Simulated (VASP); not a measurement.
Write the native input for VASP 6.6.1 that does the following.

```
Task                   : single point
Functional             : PBE
Potentials or basis    : VASP PAW PBE potentials, release 64 (Al, N)
Cutoff                 : 600 eV
k mesh                 : 4 × 4 × 2
Occupations            : gaussian, width 0.2 eV
Spin                   : no spin polarisation
Dipole correction      : no
Further INCAR settings : ALGO = Normal; EDIFF = 1e-06; NBANDS = 20
```

The structure of Al6N lies in POSCAR:

```
Al6N
1.0
    4.7888913918      0.0000000032      0.0000000000
   -2.3944456987      4.1473015996      0.0000000000
    0.0000000000      0.0000000000      5.6687806522
Al N
6 1
Direct
    0.3291914436      0.0000000000      0.2537327416
    0.0000000000      0.3291914436      0.2537327416
    0.6708085564      0.6708085564      0.2537327416
    0.3291914436      0.0000000000      0.7462672584
    0.0000000000      0.3291914436      0.7462672584
    0.6708085564      0.6708085564      0.7462672584
    0.0000000000      0.0000000000      0.5000000000
```

The cell was generated, and may not be a known phase.

One way to write it, as run:

INCAR

```
  PREC = Accurate
  ENCUT = 600
  EDIFF = 1E-6
  ISMEAR = 0
  SIGMA = 0.2
  LREAL = False
  LASPH = True
  NELM = 120
  ALGO = Normal
  ISIF = 2
  LWAVE = False
  LCHARG = False
  GGA = PE
  NBANDS = 20
  GGA_COMPAT = False
```

KPOINTS

```
Automatic mesh
0
Gamma
  4 4 2
```

Potentials or basis: VASP PAW PBE potentials, release 64 (Al, N).

Run with:

```console
$ cat potpaw_PBE.64/Al/POTCAR potpaw_PBE.64/N/POTCAR > POTCAR
$ mpirun -np 1 vasp_std > vasp.out
```

It gave:

```yaml
Pressure: 0.3 GPa
Largest_force: 0.045 eV/Å
Band_gap_on_the_k_mesh: zero (an odd number of electrons rules out a gap without spin polarisation)
```

Caveat: the k points lie up to 0.55 Å⁻¹ apart, too coarse for converged energies and pressures of a metal.

It took 44 s on 1 thread of Intel(R) Xeon(R) Processor (Emerald Rapids), on a shared host, peak memory 0.25 GiB.
